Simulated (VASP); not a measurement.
H2C32O: single point with PBE

H2C32O, a slab with vacuum:

```xyz
35
Lattice="9.8640 0.0000 0.0000 -4.9320 8.5425 0.0000 0.0000 0.0000 13.0000" Properties=species:S:1:pos:R:3 pbc="T T T"
C    -0.0065   -0.0023    0.7944
C     1.2266    0.7095    0.7951
C    -1.2395    2.1331    0.7958
C    -0.0063    2.8457    0.7967
C    -2.4726    4.2699    0.7954
C    -1.2395    4.9816    0.7949
C    -3.7056    6.4051    0.7943
C    -2.4725    7.1167    0.7943
C     2.4596   -0.0022    0.7947
C     3.6924    0.7097    0.7949
C     1.2269    2.1333    0.7962
C     2.4597    2.8456    0.7955
C    -0.0065    4.2699    0.7957
C     1.2266    4.9814    0.7950
C    -1.2395    6.4051    0.7943
C    -0.0066    7.1167    0.7943
C     4.9253   -0.0022    0.7947
C     6.1583    0.7094    0.7951
C     3.6924    2.1335    0.7952
C     4.9251    2.8456    0.7954
C     2.4595    4.2694    0.7950
C     3.6923    4.9813    0.7945
C     1.2264    6.4050    0.7944
C     2.4594    7.1166    0.7941
C     7.3913   -0.0023    0.7944
C     8.6244    0.7092    0.7946
C     6.1579    2.1333    0.7960
C     7.3911    2.8456    0.7962
C     4.9253    4.2694    0.7948
C     6.1582    4.9815    0.7948
C     3.6924    6.4049    0.7941
C     4.9254    7.1166    0.7941
O     8.4127    2.9488    4.4862
H     7.6493    2.9766    3.8886
H     9.1596    2.7624    3.8962
```

* Program: VASP 6.6.1
* Task: single point
* Functional: PBE
* Potentials or basis: VASP PAW PBE potentials, release 64 (C, O, H)
* Cutoff: 520 eV
* k mesh: 2 × 2 × 1
* Occupations: fermi-dirac, width 0.05 eV
* Spin: no spin polarisation

```yaml
Largest_force: 0.133 eV/Å
Band_gap_on_the_k_mesh: 1.96 eV
```

Forces on the atoms (eV/Å):
```
C   -0.008 -0.004 -0.001
C    0.008  0.004  0.000
C   -0.008 -0.006  0.001
C    0.009  0.003  0.001
C   -0.009 -0.002  0.000
C    0.009  0.005  0.000
C   -0.008 -0.003 -0.001
C    0.008  0.003 -0.001
C   -0.008 -0.004  0.000
C    0.008  0.003  0.000
C   -0.007 -0.004  0.001
C    0.008  0.004  0.001
C   -0.008 -0.002  0.001
C    0.009  0.004  0.000
C   -0.008 -0.003 -0.001
C    0.008  0.003 -0.001
C   -0.008 -0.004  0.000
C    0.007  0.004 -0.001
C   -0.008 -0.004  0.000
C    0.007  0.004  0.001
C   -0.008 -0.003  0.000
C    0.008  0.003  0.000
C   -0.008 -0.003 -0.001
C    0.008  0.003 -0.001
C   -0.008 -0.004 -0.001
C    0.008  0.004 -0.001
C   -0.010 -0.005  0.001
C    0.007  0.004  0.002
C   -0.008 -0.003  0.000
C    0.008  0.004  0.000
C   -0.008 -0.003  0.000
C    0.008  0.003 -0.001
O    0.003  0.012  0.090
H   -0.124  0.011 -0.046
H    0.124 -0.023 -0.042
```

Levels at points of the mesh, in eV from the valence-band top:
```tsv
k point	band 65	band 66	band 67	band 68	band 69	band 70	band 71	band 72
(0.00, 0.00, 0.00)	-1.65	-1.34	-1.34	-1.34	2.69	2.70	2.70	3.82
(0.50, 0.00, 0.00)	-1.54	-1.53	-0.01	0.00	1.96	1.97	3.24	3.24
(0.00, 0.50, 0.00)	-1.53	-1.53	0.00	0.00	1.97	1.97	3.23	3.24
(0.50, 0.50, 0.00)	-1.54	-1.54	-0.01	0.00	1.96	1.97	3.24	3.25
```

Wall time 23 min on 1 thread of Intel(R) Xeon(R) Platinum 8488C (Sapphire Rapids), on a shared host, peak memory 1.2 GiB.

Caveat: there is no dipole correction, which matters where the two faces differ.
